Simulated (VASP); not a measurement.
Runs of VASP 6.6.1 on Co. The structure is that of space group Fd-3m (No. 227), or close to it. The cells are those of the table. This isn't the form of Co at room conditions, which is hcp.

| cell | k mesh | gap on the mesh (eV) | pressure (GPa) |
| --- | --- | --- | --- |
| a = 3.429 Å, angles 60.0°, 2 atoms | 11 × 11 × 11 | none | -1.5 |
| a = 3.518 Å, angles 60.0°, 2 atoms | 13 × 13 × 13 | none | -10.4 |
| a = 3.429 Å, angles 60.0°, 2 atoms | 13 × 13 × 13 | none | -1.5 |
| a = 3.561 Å, angles 60.0°, 2 atoms | 13 × 13 × 13 | none | (a) |
| a = 3.286 Å, angles 60.0°, 2 atoms | 13 × 13 × 13 | none | 22.2 |

Alike in all rows: task single point; level PBEsol; potentials or basis VASP PAW PBE potentials, release 64 (Co); no spin polarisation; cutoff (eV) 600; smearing fermi-dirac 0.1 eV.

Problem. Estimate the missing entries.

Solution. (a) -13.7.

Caveats: the PAW data sets were made with another functional, which shifts forces and pressure a little; the run has no spin polarisation; the cell stands under tension (at least some runs); the cell stands under pressure (at least some runs).

A gap of «none» marks levels without a gap at the run's occupations.

Cost: 5 timed runs behind this (PBEsol single point; inputs of 2 atoms) needed 16 to 24 s of wall time each (median 22 s), on one MPI rank of AMD EPYC 9R45 (Zen 5). Launch command: `mpirun -np 1 vasp_std > vasp.out`. The hosts were shared with other jobs.
